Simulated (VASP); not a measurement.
# TePb (NiAs type) (P6_3/mmc) in VASP: a series of runs

The runs below take TePb (NiAs type) through single point, with PBE.

Program: VASP 6.6.1. These are calculated values, not measurements. Logs are shortened: lines on timing, memory, paths and dates and some standing lists are left out, and cuts for length are marked.

## (1) The cell of the first run

Symmetry: P6_3/mmc, No. 194, hexagonal system. The conventional cell has a = 4.244 Å, b = 4.244 Å, c = 7.845 Å, α = 90.00°, β = 90.00°, γ = 120.00°. Within 4.3 Å of Pb (site symmetry -3m) lie 6 Te at 3.14 Å and 8 Pb at 3.92 to 4.24 Å. Within 4.3 Å of Te (site symmetry -6m2) lie 6 Pb at 3.14 Å and 6 Te at 4.24 Å.

## (2) Single point, PBE

INCAR reads:

```
  ALGO = Normal
  EDIFF = 1E-6
  ENCUT = 520
  GGA = PE
  ISIF = 2
  ISMEAR = -1
  LASPH = T
  LCHARG = F
  LREAL = F
  LWAVE = F
  NBANDS = 28
  NELM = 100
  PREC = Accurate
  SIGMA = 0.1
```

KPOINTS reads:

```
k-points
0
Gamma
  9 9 5
```

POSCAR reads:

```
TePb
1.0
    4.2435931841      0.0000000000      0.0000000000
   -2.1217965921      3.6750595008      0.0000000000
    0.0000000000      0.0000000000      7.8453938492
Pb Te
2 2
Direct
    0.0000000000      0.0000000000      0.0000000000
    0.0000000000      0.0000000000      0.5000000000
    0.3333333333      0.6666666667      0.2500000000
    0.6666666667      0.3333333333      0.7500000000
```

Potentials or basis: VASP PAW PBE potentials, release 64 (Pb_d, Te).

Started as:

```console
$ cat potpaw_PBE.64/Pb_d/POTCAR potpaw_PBE.64/Te/POTCAR > POTCAR
$ mpirun -np 1 vasp_std > vasp.out
```

OUTCAR:

```text
EDIFF = 1E-6
   ENCUT = 520
   GGA = PE
   ISIF = 2
   ISMEAR = -1
   LASPH = T
   LREAL = F
   NELM = 100
   PREC = Accurate

 ion  position               nearest neighbor table
   1  0.000  0.000  0.000-   3 3.14   4 3.14   4 3.14   3 3.14   4 3.14   3 3.14   2 3.92   2 3.92

   2  0.000  0.000  0.500-   3 3.14   4 3.14   4 3.14   3 3.14   4 3.14   3 3.14   1 3.92   1 3.92

   3  0.333  0.667  0.250-   1 3.14   2 3.14   1 3.14   2 3.14   1 3.14   2 3.14
   4  0.667  0.333  0.750-   1 3.14   2 3.14   1 3.14   2 3.14   1 3.14   2 3.14

  LATTYP: Found a hexagonal cell.
 ALAT       =     4.2435931841
 C/A-ratio  =     1.8487620064

  Lattice vectors:

 A1 = (   4.2435931841,   0.0000000000,   0.0000000000)
 A2 = (  -2.1217965921,   3.6750595008,   0.0000000000)
 A3 = (   0.0000000000,   0.0000000000,   7.8453938492)

Analysis of symmetry for initial positions (statically):
=====================================================================
 Subroutine PRICEL returns:
 Original cell was already a primitive cell.

 Routine SETGRP: Setting up the symmetry group for a
 hexagonal supercell.

 Subroutine GETGRP returns: Found 24 space group operations
 (whereof 12 operations were pure point group operations)
 out of a pool of 24 trial point group operations.

The static configuration has the point symmetry D_3d.
 The point group associated with its full space group is D_6h.

Analysis of symmetry for dynamics (positions and initial velocities):
=====================================================================
 Subroutine PRICEL returns:
 Original cell was already a primitive cell.

 Routine SETGRP: Setting up the symmetry group for a
 hexagonal supercell.

 Subroutine GETGRP returns: Found 24 space group operations
 (whereof 12 operations were pure point group operations)
 out of a pool of 24 trial point group operations.

The dynamic configuration has the point symmetry D_3d.
 The point group associated with its full space group is D_6h.

 Subroutine INISYM returns: Found 24 space group operations
 (whereof 12 operations are pure point group operations),
 and found     1 'primitive' translations

----------------------------------------------------------------------------------------

                                     Primitive cell

  volume of cell :     122.3525

  direct lattice vectors                    reciprocal lattice vectors
     4.243593184  0.000000000  0.000000000     0.235649356  0.136052219  0.000000000
    -2.121796592  3.675059501  0.000000000     0.000000000  0.272104438  0.000000000
     0.000000000  0.000000000  7.845393849     0.000000000  0.000000000  0.127463327

  length of vectors
     4.243593184  4.243593184  7.845393849     0.272104438  0.272104438  0.127463327

  position of ions in fractional coordinates (direct lattice)
     0.000000000  0.000000000  0.000000000
     0.000000000  0.000000000  0.500000000
     0.333333333  0.666666667  0.250000000
     0.666666667  0.333333333  0.750000000

  ion indices of the primitive-cell ions
   primitive index   ion index
                 1           1
                 2           2
                 3           3
                 4           4

----------------------------------------------------------------------------------------

 KPOINTS: k-points

Automatic generation of k-mesh.
 Grid dimensions read from file:
 generate k-points for:    9    9    5

 Generating k-lattice:

  Cartesian coordinates                     Fractional coordinates (reciprocal lattice)
     0.026183262  0.015116913  0.000000000     0.111111111  0.000000000  0.000000000
     0.000000000  0.030233826  0.000000000     0.000000000  0.111111111  0.000000000
     0.000000000  0.000000000  0.025492665     0.000000000  0.000000000  0.200000000

  Length of vectors
     0.030233826  0.030233826  0.025492665

  Shift w.r.t. Gamma in fractional coordinates (k-lattice)
     0.000000000  0.000000000  0.000000000

 Subroutine IBZKPT returns following result:
 ===========================================

 Found     36 irreducible k-points:

 Following reciprocal coordinates:
            Coordinates               Weight
  0.000000  0.000000  0.000000      1.000000
  0.111111  0.000000  0.000000      6.000000
  0.222222 -0.000000  0.000000      6.000000
  0.333333 -0.000000  0.000000      6.000000
  0.444444 -0.000000  0.000000      6.000000
  0.111111  0.111111  0.000000      6.000000
[... 16 lines left out ...]
  0.333333  0.222222  0.200000     24.000000
  0.333333  0.333333  0.200000      4.000000
 [... further k-points ...]
   k-points           NKPTS =     36   k-points in BZ     NKDIM =     36   number of bands    NBANDS=     28
   number of dos      NEDOS =    301   number of ions     NIONS =      4
   total plane-waves  NPLWV =  61440
   dimension x,y,z NGX =    32 NGY =   32 NGZ =   60
   dimension x,y,z NGXF=    64 NGYF=   64 NGZF=  120
   ions per type =               2   2
   NGX,Y,Z   is equivalent  to a cutoff of  12.54, 12.54, 12.71 a.u.
   NGXF,Y,Z  is equivalent  to a cutoff of  25.07, 25.07, 25.43 a.u.
 SYSTEM =  unknown system
   PREC   = accura    normal or accurate (medium, high low for compatibility)
   ISTART =      0    job   : 0-new  1-cont  2-samecut
   ICHARG =      2    charge: 1-file 2-atom 10-const
   ISPIN  =      1    spin polarized calculation?
   LNONCOLLINEAR =      F non collinear calculations
   LSORBIT =      F    spin-orbit coupling
   LASPH  =      T    aspherical Exc in radial PAW
   ENCUT  =  520.0 eV  38.22 Ry    6.18 a.u.   7.89  7.89 14.59*2*pi/ulx,y,z
   NELM   =    100;   NELMIN=  2; NELMDL= -5     # of ELM steps
   EDIFF  = 0.1E-05   stopping-criterion for ELM
   LREAL  =      F    real-space projection
   EDIFFG = 0.1E-04   stopping-criterion for IOM
   NSW    =      0    number of steps for IOM
   IBRION =     -1    ionic relax: 0-MD 1-quasi-New 2-CG
   NFREE  =      0    steps in history (QN), initial steepest desc. (CG)
   ISIF   =      2    stress and relaxation
   ISYM   =      2    0-nonsym 1-usesym 2-fastsym
   POTIM  = 0.5000    time-step for ionic-motion
   TEBEG  =    0.0;   TEEND  =   0.0 temperature during run
   PSTRESS=    0.0 pullay stress
   NELECT =      40.0000    total number of electrons
   NUPDOWN=      -1.0000    fix difference up-down
   EMIN   =  10.00;   EMAX   =-10.00  energy-range for DOS
   EFERMI =   0.00;   METHOD = LEGACY
   ISMEAR =    -1;   SIGMA  =   0.10  broadening in eV -4-tet -1-fermi 0-gaus
   EFERMI_NEDOS =   21; number of points for ismear=-14 and -15
   IALGO  =     38    algorithm
   IMIX   =      4    mixing-type and parameters
     AMIX     =   0.40;   BMIX     =  1.00
     AMIX_MAG =   1.60;   BMIX_MAG =  1.00
  volume/ion in A,a.u.               =      30.59       206.42
  Fermi-wavevector in a.u.,A,eV,Ry     =   1.127779  2.131193 17.305042  1.271885
  Thomas-Fermi vector in A             =   2.264466
   LORBIT       =      0    0 simple, 1 ext, 2 COOP (PROOUT), +10 PAW based schemes
   GGA     = PE    functional components
   LHFCALC =     F    Hartree Fock is set to
   AEXX    =    0.0000 exact exchange contribution
   IVDW    =     0    specifies the selected vdW correction
   LEPSILON=     F    determine dielectric tensor
   LRPA    =     F    only Hartree local field effects (RPA)
 non-spin polarized calculation
  energy-cutoff  :      520.00
  volume of cell :      122.35
 maximum number of plane-waves:      3315
 NGX is ok and might be reduce to    32

 number of electron      39.9999995 magnetization

 Free energy of the ion-electron system (eV)
  ---------------------------------------------------
  ext. energy  EPLUGINS =         0.00000000
  ---------------------------------------------------
  free energy    TOTEN  =       -14.42482951 eV

  energy without entropy =      -14.40785569  energy(sigma->0) =      -14.41634260

 E-fermi :   7.3030     XC(G=0):  -9.7471

 val. band max:        7.2349797614   @ k =   0.3333   0.2222   0.0000
 cond. band min:       7.4085544470   @ k =   0.3333   0.3333   0.4000
 fundamental gap:      0.1735746856
 Fermi energy:         7.3029735575

 k-point     1 :       0.0000    0.0000    0.0000
  band No.  band energies     occupation
      1     -10.0159      2.00000
      2     -10.0078      2.00000
      3     -10.0078      2.00000
      4      -9.9860      2.00000
      5      -9.9860      2.00000
      6      -9.9628      2.00000
[... 20 lines left out ...]
     27      12.0054      0.00000
     28      13.3560      0.00000

 k-point     2 :       0.1111    0.0000    0.0000
  band No.  band energies     occupation
      1     -10.0170      2.00000
      2     -10.0129      2.00000
      3     -10.0047      2.00000
      4      -9.9883      2.00000
      5      -9.9814      2.00000
      6      -9.9658      2.00000
[... 20 lines left out ...]
     27      11.8287      0.00000
     28      12.1967      0.00000

 k-point     3 :       0.2222   -0.0000    0.0000
  band No.  band energies     occupation
      1     -10.0408      2.00000
      2     -10.0070      2.00000
      3      -9.9993      2.00000
      4      -9.9951      2.00000
      5      -9.9706      2.00000
      6      -9.9704      2.00000
[... 20 lines left out ...]
     27      12.1215      0.00000
     28      13.0434      0.00000

 k-point     4 :       0.3333   -0.0000    0.0000
  band No.  band energies     occupation
      1     -10.0691      2.00000
      2     -10.0041      2.00000
      3     -10.0021      2.00000
      4      -9.9974      2.00000
      5      -9.9724      2.00000
      6      -9.9605      2.00000
[... 578 lines left out ...]
     27      12.6065      0.00000
     28      13.6218      0.00000

 k-point    23 :       0.3333    0.2222    0.2000
  band No.  band energies     occupation
      1     -10.0612      2.00000
      2     -10.0209      2.00000
      3      -9.9979      2.00000
      4      -9.9843      2.00000
      5      -9.9732      2.00000
      6      -9.9643      2.00000
[... 20 lines left out ...]
     27      12.5955      0.00000
     28      14.1979      0.00000

 k-point    24 :       0.3333    0.3333    0.2000
  band No.  band energies     occupation
      1     -10.0428      2.00000
      2     -10.0428      2.00000
      3      -9.9856      2.00000
      4      -9.9856      2.00000
      5      -9.9813      2.00000
      6      -9.9550      2.00000
[... 20 lines left out ...]
     27      13.5667      0.00000
     28      13.5667      0.00000

 [... further k-points ...]

------------------------ aborting loop because EDIFF is reached ----------------------------------------

  FORCE on cell =-STRESS in cart. coord.  units (eV):
  Direction    XX          YY          ZZ          XY          YZ          ZX
  --------------------------------------------------------------------------------------
  -------------------------------------------------------------------------------------
  Total        6.2211051      6.2211051      6.2276835     -0.0000000      0.0000000      0.0000000
  in kB       81.4639103     81.4639103     81.5500534     -0.0000000      0.0000000      0.0000000
  external PRESSURE =      81.4926246 kB  Pullay stress =       0.0000000 kB

 VOLUME and BASIS-vectors are now :
 -----------------------------------------------------------------------------
  energy-cutoff  :      520.00
  volume of cell :      122.35
      direct lattice vectors                 reciprocal lattice vectors
     4.243593184  0.000000000  0.000000000     0.235649356  0.136052219  0.000000000
    -2.121796592  3.675059501  0.000000000     0.000000000  0.272104438  0.000000000
     0.000000000  0.000000000  7.845393849     0.000000000  0.000000000  0.127463327

 POSITION                                       TOTAL-FORCE (eV/Angst)
 -----------------------------------------------------------------------------------
      0.00000      0.00000      0.00000         0.000000      0.000000      0.000000
      0.00000      0.00000      3.92270         0.000000      0.000000      0.000000
     -0.00000      2.45004      1.96135         0.000000     -0.000000      0.000000
      2.12180      1.22502      5.88405        -0.000000      0.000000      0.000000
 -----------------------------------------------------------------------------------
    total drift:                                0.000000     -0.000000      0.000000

  FREE ENERGIE OF THE ION-ELECTRON SYSTEM (eV)
  ---------------------------------------------------
  free  energy   TOTEN  =       -14.4248295147 eV

  energy  without entropy=      -14.4078556949  energy(sigma->0) =      -14.41634260
```

Run time: 95 s. Hardware: 1 thread of Intel Xeon Platinum 8259CL at 2.50GHz (Skylake/Cascade Lake), shared host; peak memory 0.3 GiB.

Results:

```
Free energy            : -14.4248 eV
Pressure               : 8.1 GPa
Band gap on the k mesh : zero (bands 20 and 21 overlap by 0.44 eV)
```

Caveat: the cell stands under pressure; semilocal functionals underestimate gaps, and a narrow one can read as zero; spin-orbit coupling is left out, which moves the levels of the heavy elements.

## (3) Single point, PBE

INCAR reads:

```
SYSTEM = TePb
ALGO = Normal ; EDIFF = 1E-7
ENCUT = 520 ; GGA = PE
ISIF = 2 ; ISMEAR = -1
LASPH = .TRUE. ; LCHARG = .TRUE.
LELF = .TRUE. ; LREAL = .FALSE.
LVHAR = .TRUE. ; LWAVE = .FALSE.
NBANDS = 28 ; NELM = 80
PREC = Accurate ; SIGMA = 0.1
```

KPOINTS reads:

```
k-points
0
G
  9 9 5
  0 0 0
```

POSCAR is that of step 2.

Potentials or basis: VASP PAW PBE potentials, release 64 (Pb_d, Te).

Started as:

```console
$ cat potpaw_PBE.64/Pb_d/POTCAR potpaw_PBE.64/Te/POTCAR > POTCAR
$ mpirun -np 1 vasp_std > vasp.out
```

Run time: 1.9 min. Hardware: 1 thread of Intel Xeon Platinum 8259CL at 2.50GHz (Skylake/Cascade Lake), shared host; peak memory 0.3 GiB.

The run converged. Its results:

```yaml
Free_energy: -14.4248 eV
Pressure: 8.2 GPa
Band_gap_on_the_k_mesh: zero (bands 20 and 21 overlap by 0.44 eV)
```

Levels at points of the mesh, in eV from the Fermi level:
```tsv
k point	band 18	band 19	band 20	band 21	band 22	band 23
(0.00, 0.00, 0.00)	-1.08	-1.08	0.54	0.64	2.29	2.29
```

Caveat: the cell stands under pressure; semilocal functionals underestimate gaps, and a narrow one can read as zero; spin-orbit coupling is left out, which moves the levels of the heavy elements.

The gap in the log of VASP goes by the Fermi energy; the results here count the filled bands.